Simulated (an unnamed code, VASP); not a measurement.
## Two plane-wave programs on TaSe2

INCAR

```
  PREC = Accurate
  ENCUT = 400
  EDIFF = 1E-6
  ISMEAR = 0
  SIGMA = 0.05
  LREAL = F
  LASPH = T
  NELM = 120
  ALGO = Normal
  ISIF = 2
  LWAVE = F
  LCHARG = F
  LDIPOL = T
  IDIPOL = 3
  DIPOL = 0.5 0.5 0.500
  GGA = PE
  NBANDS = 18
  GGA_COMPAT = F
  NELMDL = -8
```

The input KPOINTS:

```
regular mesh
0
Gamma
  12 12 1
```

POSCAR

```
TaSe2
1.0
    3.4371186350      0.0000000000      0.0000000000
   -1.7185593170      2.9766320530      0.0000000000
    0.0000000000      0.0000000000     26.7196134480
Se Ta
2 1
Direct
    0.3333333333      0.6666666667      0.4371284556
    0.3333333333      0.6666666667      0.5628715444
    0.6666666667      0.3333333333      0.5000000000
```

Input for the unnamed code:

```yaml
crystal:
  lattice:
    - [3.437118635, 0.0, 0.0]
    - [-1.718559317, 2.976632053, 0.0]
    - [0.0, 0.0, 26.719613448]
  atoms:
    - { symbol: Se, position: [0.3333333333, 0.6666666667, 0.4371284556] }
    - { symbol: Ta, position: [0.6666666667, 0.3333333333, 0.5] }
    - { symbol: Se, position: [0.3333333333, 0.6666666667, 0.5628715444] }
  periodic: [true, true, false]
basis:
  ecutwfc: 420
kpoints:
  mp_grid: { grid: [12, 12, 1] }
  band_path:
    path:
      - [0.0, 0.0, 0.0]
      - [0.014212371, 0.0, 0.0]
      - [0.485787629, 0.0, 0.0]
      - [0.055555556, 0.0, 0.0]
      - [0.111111111, 0.0, 0.0]
      - [0.166666667, 0.0, 0.0]
      - [0.222222222, 0.0, 0.0]
      - [0.277777778, 0.0, 0.0]
      - [0.333333333, 0.0, 0.0]
      - [0.388888889, 0.0, 0.0]
      - [0.444444444, 0.0, 0.0]
      - [0.5, 0.0, 0.0]
      - [0.491794484, 0.016411033, 0.0]
      - [0.34153885, 0.316922301, 0.0]
      - [0.481481481, 0.037037037, 0.0]
      - [0.462962963, 0.074074074, 0.0]
      - [0.444444444, 0.111111111, 0.0]
      - [0.425925926, 0.148148148, 0.0]
      - [0.407407407, 0.185185185, 0.0]
      - [0.388888889, 0.222222222, 0.0]
      - [0.37037037, 0.259259259, 0.0]
      - [0.351851852, 0.296296296, 0.0]
      - [0.333333333, 0.333333333, 0.0]
      - [0.325127817, 0.325127817, 0.0]
      - [0.008205516, 0.008205516, 0.0]
      - [0.296296296, 0.296296296, 0.0]
      - [0.259259259, 0.259259259, 0.0]
      - [0.222222222, 0.222222222, 0.0]
      - [0.185185185, 0.185185185, 0.0]
      - [0.148148148, 0.148148148, 0.0]
      - [0.111111111, 0.111111111, 0.0]
      - [0.074074074, 0.074074074, 0.0]
      - [0.037037037, 0.037037037, 0.0]
    npoints: 1
scf:
  occupations: { method: gaussian, width: 0.05 }
  n_extra_bands: 6
hamiltonian:
  xc: pbe
  pseudopotentials: { kind: paw }
output:
  eigenvalues: true
  forces: true
  stress: true
```

Alike in both runs: task single point; functional PBE; k mesh 12 × 12 × 1; occupations gaussian, width 0.05 eV; no spin polarisation.

|  | VASP | unnamed code |
| --- | --- | --- |
| version | VASP 6.6.1 | unnamed code |
| potentials or method | VASP PAW PBE potentials, release 64 (Se, Ta_pv), cutoff 400 eV | plane-wave PAW, scalar-relativistic |
| valence electrons in the cell | 23 | 45 |

|  | VASP | unnamed code | unnamed code less VASP |
| --- | --- | --- | --- |
| rms of the force components (eV/Å) | 0.064 | 0.048 | -0.0161 |

VASP's potentials hold 23 valence electrons a cell and the unnamed code's 45, so a difference there can come from the potentials and not from the codes. The unnamed code's warnings: slab cell height set.

Neither program's run includes spin-orbit coupling.

Run times:

|  | unnamed code | VASP |
| --- | --- | --- |
| wall time | 6.2 s | not given |
| run on | 8 threads | 1 core |
| processor | Intel Xeon at 2.7 GHz | Intel Xeon Platinum 8259CL (Skylake/Cascade Lake) |
| launch command | `dft run input.yaml --threads 8 --pin off --max-ram 14336MiB --backend cpu --events-out ev --progress --plain --runs-dir out` | `mpirun -np 1 vasp_std > vasp.out` |

Each time is that of a single run on a host shared with other jobs, which can slow it. A run may also have computed things that aren't shown. The unnamed code was a development build. These times show the scale of the cost.
